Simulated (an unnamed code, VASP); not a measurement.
**Two plane-wave programs on SiO2**

INCAR

```
  ALGO = Normal
  EDIFF = 1E-6
  ENCUT = 520
  GGA = CA
  ISIF = 2
  ISMEAR = 0
  LASPH = T
  LCHARG = T
  LELF = T
  LREAL = F
  LVHAR = T
  LWAVE = F
  NBANDS = 25
  NELM = 80
  PREC = Accurate
  SIGMA = 0.05
```

KPOINTS

```
k-points
0
Gamma
  6 6 10
```

File POSCAR:

```
SiO2
1.0
    3.7812748803      0.0000000000      0.0000000000
    0.0000000000      3.7812748803      0.0000000000
    0.0000000000      0.0000000000      2.9051534905
Si O
2 4
Direct
    0.5000000000      0.5000000000      0.5000000000
    0.0000000000      0.0000000000      0.0000000000
    0.6944252994      0.6944252994      0.0000000000
    0.1944252994      0.8055747006      0.5000000000
    0.3055747006      0.3055747006      0.0000000000
    0.8055747006      0.1944252994      0.5000000000
```

Input for the unnamed code:

```yaml
crystal:
  lattice:
    - [3.7812748803, 0.0, 0.0]
    - [0.0, 3.7812748803, 0.0]
    - [0.0, 0.0, 2.9051534905]
  atoms:
    - { symbol: Si, position: [0.5, 0.5, 0.5] }
    - { symbol: Si, position: [0.0, 0.0, 0.0] }
    - { symbol: O, position: [0.6944252994, 0.6944252994, 0.0] }
    - { symbol: O, position: [0.1944252994, 0.8055747006, 0.5] }
    - { symbol: O, position: [0.3055747006, 0.3055747006, 0.0] }
    - { symbol: O, position: [0.8055747006, 0.1944252994, 0.5] }
basis:
  ecutwfc: 520.0
kpoints:
  mp_grid: { grid: [6, 6, 10] }
hamiltonian:
  xc: lda
  pseudopotentials: { kind: paw, paw: { folder: soft_1 } }
scf:
  occupations: { method: gaussian, width: 0.05 }
output:
  forces: true
  stress: true
  eigenvalues: true
```

Alike in both runs: task single point; functional LDA; k mesh 6 × 6 × 10; occupations gaussian, width 0.05 eV; no spin polarisation.

|  | VASP | unnamed code |
| --- | --- | --- |
| version | VASP 6.6.1 | unnamed code |
| potentials or method | VASP PAW LDA potentials, release 64 (Si, O), cutoff 520 eV | scalar-relativistic, plane waves, PAW |
| valence electrons in the cell | 32 | 32 |

|  | VASP | unnamed code | unnamed code less VASP |
| --- | --- | --- | --- |
| gap on the k mesh at the Fermi level (eV) | 4.90 | 4.95 | +0.054 |
| least direct gap on the mesh (eV) | 4.90 | 4.95 | +0.054 |
| rms of the force components (eV/Å) | 0.261 | 0.285 | +0.0240 |

LDA's correlation is that of Perdew and Zunger in VASP and of Perdew and Wang (1992) in the unnamed code. Atom by atom the forces differ by 0.024 eV/Å (rms over components).

Cost of the runs:

- unnamed code: 4.3 s of wall time on 2 threads of an Arm Neoverse N1, started by `dft run input.yaml --threads 2 --pin off --max-ram 4096MiB --backend cpu --events-out ev --progress --plain --runs-dir out`.

Each run was timed once on a shared host, so it is rough. A run may also have computed things that aren't shown. The unnamed code was a development build.
